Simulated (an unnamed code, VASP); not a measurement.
**Two plane-wave programs on SnP2**

Contents of INCAR:

```
ALGO = Normal ; EDIFF = 1E-7
EDIFFG = -0.04 ; ENCUT = 500
GGA = PE ; GGA_COMPAT = F
IBRION = 2 ; ISIF = 3
ISMEAR = 0 ; LASPH = T
LCHARG = F ; LREAL = F
LWAVE = F ; NELM = 120
NELMIN = 4 ; NSW = 90
PREC = Accurate ; SIGMA = 0.1
```

Contents of KPOINTS:

```
k-points
0
Gamma
  6 6 6
```

POSCAR

```
SnP2
1.0
    1.8589590600      1.0732705200      4.7674219400
   -1.8589590600      1.0732705200      4.7674219400
    0.0000000000     -2.1465410300      4.7674219400
Sn P
1 2
Direct
    0.0000000000      0.0000000000      0.0000000000
    0.4160641100      0.4160641100      0.4160641100
    0.5839358900      0.5839358900      0.5839358900
```

Input for the unnamed code:

```yaml
crystal:
  lattice:
    - [1.85895906, 1.07327052, 4.76742194]
    - [-1.85895906, 1.07327052, 4.76742194]
    - [0.0, -2.14654103, 4.76742194]
  atoms:
    - { symbol: Sn, position: [0.0, 0.0, 0.0] }
    - { symbol: P, position: [0.41606411, 0.41606411, 0.41606411] }
    - { symbol: P, position: [0.58393589, 0.58393589, 0.58393589] }
basis:
  ecutwfc: 420
kpoints:
  mp_grid: { grid: [6, 6, 6] }
hamiltonian:
  xc: pbe
scf:
  occupations: { method: gaussian, width: 0.1 }
  lower_state_search: "off"
output:
  forces: true
  stress: true
  eigenvalues: true
relax:
  adjacent_minimum: "off"
  f_tol: 0.04
  max_steps: 70
  cell: { stress_tol: 0.4 }
```

Alike in both runs: task relaxation of cell and atoms; functional PBE; k mesh 6 × 6 × 6; occupations gaussian, width 0.1 eV; no spin polarisation.

```csv
,VASP,unnamed code
version,VASP 6.6.1,unnamed code
potentials or method,"VASP PAW PBE potentials, release 64 (Sn_d, P)","scalar-relativistic, plane waves, PAW"
plane-wave cutoff (eV),500,420
valence electrons in the cell,24,24
```

```tsv
	VASP	unnamed code	unnamed code less VASP
gap on the k mesh at the Fermi level, each at its own relaxed structure (eV)	none	none	-
relaxed volume (Å³/atom)	23.77	23.62	-0.151
relaxed length of the cell vector where the two differ most in proportion (Å)	5.381	5.377	-0.0037
```

A gap of «none» marks a metal or a gap that the smearing closes.

Noted on VASP's run: the volume moved by over 15 %.

Cost of the runs:

|  | unnamed code | VASP |
| --- | --- | --- |
| wall time | 5.4 s | not given |
| run on | 1 thread | 1 core |
| processor | AMD EPYC 9R45 (Zen 5) | Intel Xeon Platinum 8375C (Ice Lake) |
| launch command | `dft run input.yaml --threads 1 --pin off --max-ram 2560MiB --backend cpu --events-out ev --progress --plain --runs-dir out` | `mpirun -np 1 vasp_std > vasp.out` |

Each time is that of a single run on a shared host, so it is rough. The unnamed code's time covers its whole relaxation, of 6 steps. The unnamed code was a development build. These times show the scale of the cost.
